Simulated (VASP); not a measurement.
# BiTe (I4/mmm) in VASP: notebook, part 3 of 3

VASP 6.6.1. The steps go on from the part before.

### 4 Single point, PBE

Contents of INCAR:

```
SYSTEM = BiTe
  PREC = Accurate
  ENCUT = 520
  EDIFF = 1E-6
  ISMEAR = 0
  SIGMA = 0.15
  LREAL = .False.
  LASPH = .True.
  NELM = 100
  ALGO = Normal
  ISIF = 2
  LWAVE = .False.
  LCHARG = .False.
  GGA = PE
  NBANDS = 18
```

Contents of KPOINTS:

```
regular mesh
0
Gamma
  14 14 14
  0 0 0
```

Contents of POSCAR:

```
BiTe
1.0
    0.0000000000      3.7345347030      2.4274475570
    3.7345347030      0.0000000000      2.4274475570
    3.7345347030      3.7345347030      0.0000000000
Bi Te
1 1
Direct
    0.0000000000      0.0000000000      0.0000000000
    0.5000000000      0.5000000000      0.5000000000
```

Potentials or basis: VASP PAW PBE potentials, release 64 (Bi_d, Te).

Launch:

```bash
$ cat potpaw_PBE.64/Bi_d/POTCAR potpaw_PBE.64/Te/POTCAR > POTCAR
$ mpirun -np 1 vasp_std > vasp.out
```

OUTCAR:

```text
SYSTEM = BiTe
   PREC = Accurate
   ENCUT = 520
   EDIFF = 1E-6
   ISMEAR = 0
   LREAL = .False.
   LASPH = .True.
   NELM = 100
   ISIF = 2
   GGA = PE

 ion  position               nearest neighbor table
   1  0.000  0.000  0.000-   2 2.43   2 2.43   2 3.73   2 3.73   2 3.73   2 3.73
   2  0.500  0.500  0.500-   1 2.43   1 2.43   1 3.73   1 3.73   1 3.73   1 3.73

  LATTYP: Found a body centered tetragonal cell.
 ALAT       =     5.2814296261
 C/A-ratio  =     0.9192388156

  Lattice vectors:

 A1 = (   0.0000000000,  -3.7345347030,  -2.4274475570)
 A2 = (   0.0000000000,   3.7345347030,  -2.4274475570)
 A3 = (   3.7345347030,   0.0000000000,   2.4274475570)

Analysis of symmetry for initial positions (statically):
=====================================================================
 Subroutine PRICEL returns:
 Original cell was already a primitive cell.

 Routine SETGRP: Setting up the symmetry group for a
 body centered tetragonal supercell.

 Subroutine GETGRP returns: Found 16 space group operations
 (whereof 16 operations were pure point group operations)
 out of a pool of 16 trial point group operations.

The static configuration has the point symmetry D_4h.

Analysis of symmetry for dynamics (positions and initial velocities):
=====================================================================
 Subroutine PRICEL returns:
 Original cell was already a primitive cell.

 Routine SETGRP: Setting up the symmetry group for a
 body centered tetragonal supercell.

 Subroutine GETGRP returns: Found 16 space group operations
 (whereof 16 operations were pure point group operations)
 out of a pool of 16 trial point group operations.

The dynamic configuration has the point symmetry D_4h.

 Subroutine INISYM returns: Found 16 space group operations
 (whereof 16 operations are pure point group operations),
 and found     1 'primitive' translations

----------------------------------------------------------------------------------------

                                     Primitive cell

  volume of cell :      67.7100

  direct lattice vectors                    reciprocal lattice vectors
     0.000000000  3.734534703  2.427447557    -0.133885488  0.133885488  0.205977673
     3.734534703  0.000000000  2.427447557     0.133885488 -0.133885488  0.205977673
     3.734534703  3.734534703  0.000000000     0.133885488  0.133885488 -0.205977673

  length of vectors
     4.454127422  4.454127422  5.281429626     0.279781074  0.279781074  0.279781074

  position of ions in fractional coordinates (direct lattice)
     0.000000000  0.000000000  0.000000000
     0.500000000  0.500000000  0.500000000

  ion indices of the primitive-cell ions
   primitive index   ion index
                 1           1
                 2           2

----------------------------------------------------------------------------------------

 KPOINTS: regular mesh

Automatic generation of k-mesh.
 Grid dimensions read from file:
 generate k-points for:   14   14   14

 Generating k-lattice:

  Cartesian coordinates                     Fractional coordinates (reciprocal lattice)
    -0.009563249  0.009563249  0.014712691     0.071428571  0.000000000  0.000000000
     0.009563249 -0.009563249  0.014712691     0.000000000  0.071428571  0.000000000
     0.009563249  0.009563249 -0.014712691     0.000000000  0.000000000  0.071428571

  Length of vectors
     0.019984362  0.019984362  0.019984362

  Shift w.r.t. Gamma in fractional coordinates (k-lattice)
     0.000000000  0.000000000  0.000000000

 Subroutine IBZKPT returns following result:
 ===========================================

 Found    244 irreducible k-points:

 Following reciprocal coordinates:
            Coordinates               Weight
  0.000000  0.000000  0.000000      1.000000
  0.071429 -0.000000  0.000000      8.000000
  0.142857 -0.000000  0.000000      8.000000
  0.214286 -0.000000  0.000000      8.000000
  0.285714 -0.000000  0.000000      8.000000
  0.357143 -0.000000  0.000000      8.000000
[... 16 lines left out ...]
  0.214286  0.142857  0.000000      8.000000
  0.285714  0.142857  0.000000      8.000000
 [... further k-points ...]
   k-points           NKPTS =    244   k-points in BZ     NKDIM =    244   number of bands    NBANDS=     18
   number of dos      NEDOS =    301   number of ions     NIONS =      2
   total plane-waves  NPLWV =  51840
   dimension x,y,z NGX =    36 NGY =   36 NGZ =   40
   dimension x,y,z NGXF=    72 NGYF=   72 NGZF=   80
   ions per type =               1   1
   NGX,Y,Z   is equivalent  to a cutoff of  13.44, 13.44, 12.59 a.u.
   NGXF,Y,Z  is equivalent  to a cutoff of  26.87, 26.87, 25.18 a.u.
 SYSTEM =  BiTe
   PREC   = accura    normal or accurate (medium, high low for compatibility)
   ISTART =      0    job   : 0-new  1-cont  2-samecut
   ICHARG =      2    charge: 1-file 2-atom 10-const
   ISPIN  =      1    spin polarized calculation?
   LNONCOLLINEAR =      F non collinear calculations
   LSORBIT =      F    spin-orbit coupling
   LASPH  =      T    aspherical Exc in radial PAW
   ENCUT  =  520.0 eV  38.22 Ry    6.18 a.u.   8.28  8.28  9.82*2*pi/ulx,y,z
   NELM   =    100;   NELMIN=  2; NELMDL= -5     # of ELM steps
   EDIFF  = 0.1E-05   stopping-criterion for ELM
   LREAL  =      F    real-space projection
   EDIFFG = 0.1E-04   stopping-criterion for IOM
   NSW    =      0    number of steps for IOM
   IBRION =     -1    ionic relax: 0-MD 1-quasi-New 2-CG
   NFREE  =      0    steps in history (QN), initial steepest desc. (CG)
   ISIF   =      2    stress and relaxation
   ISYM   =      2    0-nonsym 1-usesym 2-fastsym
   POTIM  = 0.5000    time-step for ionic-motion
   TEBEG  =    0.0;   TEEND  =   0.0 temperature during run
   PSTRESS=    0.0 pullay stress
   NELECT =      21.0000    total number of electrons
   NUPDOWN=      -1.0000    fix difference up-down
   EMIN   =  10.00;   EMAX   =-10.00  energy-range for DOS
   EFERMI =   0.00;   METHOD = LEGACY
   ISMEAR =     0;   SIGMA  =   0.15  broadening in eV -4-tet -1-fermi 0-gaus
   EFERMI_NEDOS =   21; number of points for ismear=-14 and -15
   IALGO  =     38    algorithm
   IMIX   =      4    mixing-type and parameters
     AMIX     =   0.40;   BMIX     =  1.00
     AMIX_MAG =   1.60;   BMIX_MAG =  1.00
  volume/ion in A,a.u.               =      33.86       228.46
  Fermi-wavevector in a.u.,A,eV,Ry     =   1.108146  2.094092 16.707785  1.227988
  Thomas-Fermi vector in A             =   2.244669
   LORBIT       =      0    0 simple, 1 ext, 2 COOP (PROOUT), +10 PAW based schemes
   GGA     = PE    functional components
   LHFCALC =     F    Hartree Fock is set to
   AEXX    =    0.0000 exact exchange contribution
   IVDW    =     0    specifies the selected vdW correction
   LEPSILON=     F    determine dielectric tensor
   LRPA    =     F    only Hartree local field effects (RPA)
 non-spin polarized calculation
 Gauss-broadening in eV      SIGMA  =   0.15
  energy-cutoff  :      520.00
  volume of cell :       67.71
 maximum number of plane-waves:      1849
 NGX is ok and might be reduce to    36

 number of electron      21.0000000 magnetization

 Free energy of the ion-electron system (eV)
  ---------------------------------------------------
  ext. energy  EPLUGINS =         0.00000000
  ---------------------------------------------------
  free energy    TOTEN  =        -3.41994351 eV

  energy without entropy =       -3.40528504  energy(sigma->0) =       -3.41261427

 E-fermi :   6.4936     XC(G=0):  -9.1747

 val. band max:        6.4885700391   @ k =  -0.4286   0.2857   0.1429
 cond. band min:       6.4973168213   @ k =  -0.2143   0.0000   0.2143
 fundamental gap:      0.0087467822
 Fermi energy:         6.4936289225

 k-point     1 :       0.0000    0.0000    0.0000
  band No.  band energies     occupation
      1     -17.2215      2.00000
      2     -16.7951      2.00000
      3     -16.7951      2.00000
      4     -16.5877      2.00000
      5     -16.5779      2.00000
      6      -8.2520      2.00000
[... 10 lines left out ...]
     17      14.1165      0.00000
     18      14.2751      0.00000
[... 463 lines left out ...]
 k-point    24 :       0.2857    0.1429    0.0000
  band No.  band energies     occupation
      1     -17.2271      2.00000
      2     -16.8057      2.00000
      3     -16.8057      2.00000
      4     -16.5818      2.00000
      5     -16.5807      2.00000
      6      -7.0546      2.00000
[... 10 lines left out ...]
     17      16.1247      0.00000
     18      16.2036      0.00000

 [... further k-points ...]

------------------------ aborting loop because EDIFF is reached ----------------------------------------

  FORCE on cell =-STRESS in cart. coord.  units (eV):
  Direction    XX          YY          ZZ          XY          YZ          ZX
  --------------------------------------------------------------------------------------
  -------------------------------------------------------------------------------------
  Total        0.6532995      0.6532995     33.1163579      0.0000000      0.0000000      0.0000000
  in kB       15.4585971     15.4585971    783.6105946      0.0000000      0.0000000      0.0000000
  external PRESSURE =     271.5092629 kB  Pullay stress =       0.0000000 kB

 VOLUME and BASIS-vectors are now :
 -----------------------------------------------------------------------------
  energy-cutoff  :      520.00
  volume of cell :       67.71
      direct lattice vectors                 reciprocal lattice vectors
     0.000000000  3.734534703  2.427447557    -0.133885488  0.133885488  0.205977673
     3.734534703  0.000000000  2.427447557     0.133885488 -0.133885488  0.205977673
     3.734534703  3.734534703  0.000000000     0.133885488  0.133885488 -0.205977673

 POSITION                                       TOTAL-FORCE (eV/Angst)
 -----------------------------------------------------------------------------------
      0.00000      0.00000      0.00000        -0.000000      0.000000      0.000000
      3.73453      3.73453      2.42745         0.000000     -0.000000      0.000000
 -----------------------------------------------------------------------------------
    total drift:                                0.000000      0.000000      0.000000

  FREE ENERGIE OF THE ION-ELECTRON SYSTEM (eV)
  ---------------------------------------------------
  free  energy   TOTEN  =        -3.4199435056 eV

  energy  without entropy=       -3.4052850410  energy(sigma->0) =       -3.41261427
```

OSZICAR:

```text
N       E                     dE             d eps       ncg     rms          rms(c)
DAV:   1     0.168609836648E+03    0.16861E+03   -0.99711E+03  8792   0.113E+03
DAV:   2     0.935751279048E+01   -0.15925E+03   -0.15509E+03  9506   0.309E+02
DAV:   3    -0.313174738275E+01   -0.12489E+02   -0.12303E+02 10876   0.928E+01
DAV:   4    -0.348794454389E+01   -0.35620E+00   -0.35576E+00 10976   0.168E+01
DAV:   5    -0.350295925784E+01   -0.15015E-01   -0.15014E-01 12738   0.318E+00    0.118E+01
DAV:   6    -0.343724370177E+01    0.65716E-01   -0.60026E-02 10720   0.181E+00    0.677E+00
DAV:   7    -0.342014002382E+01    0.17104E-01   -0.61506E-02 10088   0.158E+00    0.485E-01
DAV:   8    -0.341980594282E+01    0.33408E-03   -0.10248E-02  9794   0.655E-01    0.404E-01
DAV:   9    -0.342000583020E+01   -0.19989E-03   -0.96494E-04 11824   0.156E-01    0.215E-01
DAV:  10    -0.341993447479E+01    0.71355E-04   -0.63159E-05 10488   0.441E-02    0.559E-02
DAV:  11    -0.341994341642E+01   -0.89416E-05   -0.26833E-05  9994   0.441E-02    0.148E-02
DAV:  12    -0.341994350560E+01   -0.89180E-07   -0.15974E-06 10042   0.104E-02
   1 F= -.34199435E+01 E0= -.34126143E+01  d E =-.146585E-01
```

stdout:

```text
POSCAR found type information on POSCAR BiTe
 POSCAR found :  2 types and       2 ions
 scaLAPACK will be used
 LDA part: xc-table for (Slater+PW92), standard interpolation
 POSCAR, INCAR and KPOINTS ok, starting setup
 FFT: planning ... GRIDC
 FFT: planning ... GRID_SOFT
 FFT: planning ... GRID
 WAVECAR not read
 entering main loop
```

Run time: 2.7 min. Hardware: 1 thread of AMD EPYC 9R45 (Zen 5), shared host; peak memory 0.41 GiB.

What came out:

* Free energy: -3.4199 eV
* Pressure: 27.2 GPa
* Band gap on the k mesh: zero (an odd number of electrons rules out a gap without spin polarisation)

Levels at points of the mesh, in eV from the Fermi level:
| k point | band 6 | band 7 | band 8 | band 9 | band 10 | band 11 | band 12 | band 13 | band 14 | band 15 |
| --- | --- | --- | --- | --- | --- | --- | --- | --- | --- | --- |
| (0.00, 0.00, 0.00) | -14.75 | -6.34 | -6.29 | -2.18 | -2.18 | 0.79 | 0.79 | 2.98 | 4.41 | 5.00 |
| (0.50, 0.00, 0.00) | -12.78 | -12.39 | -2.62 | -2.44 | -1.61 | -1.28 | 2.49 | 3.27 | 6.43 | 6.60 |
| (0.50, 0.50, 0.00) | -13.53 | -7.85 | -7.14 | -5.00 | -5.00 | 1.89 | 3.69 | 3.69 | 7.28 | 8.89 |
| (0.50, 0.00, 0.50) | -14.12 | -7.09 | -6.69 | -5.78 | -1.85 | 0.27 | 3.75 | 4.16 | 5.09 | 7.56 |

Caveat: the stress differs along the axes, from 2 to 78 GPa; spin-orbit coupling is left out, which moves the levels of the heavy elements; an odd number of electrons without spin polarisation forces a metal; a magnetic or distorted state may lie lower.

### 5 The runs side by side

| cell | gap on the mesh (eV) | pressure (GPa) |
| --- | --- | --- |
| a = 4.520, b = 4.520, c = 4.704 Å, angles 58.6, 58.6, 62.7°, 2 atoms | none | 1.4 |
| a = 4.659, b = 4.659, c = 4.432 Å, angles 61.6, 61.6, 56.8°, 2 atoms | none | 1.5 |
| a = 4.454, b = 4.454, c = 5.281 Å, angles 53.6, 53.6, 72.7°, 2 atoms | none | 27.2 |

Alike in all rows: task single point; level PBE; potentials or basis VASP PAW PBE potentials, release 64 (Bi_d, Te); no spin polarisation; k mesh 14 × 14 × 14; cutoff (eV) 520; smearing gaussian 0.15 eV.

Caveats: spin-orbit coupling is left out, which moves the levels of the heavy elements; an odd number of electrons without spin polarisation forces a metal; a magnetic or distorted state may lie lower; the stress differs along the axes, from -1 to 7 GPa (at least some runs); the stress differs along the axes, from -3 to 4 GPa (at least some runs); the stress differs along the axes, from 2 to 78 GPa (at least some runs).

Total energies depend on the potentials used, so only differences within one code and one set of settings carry meaning.
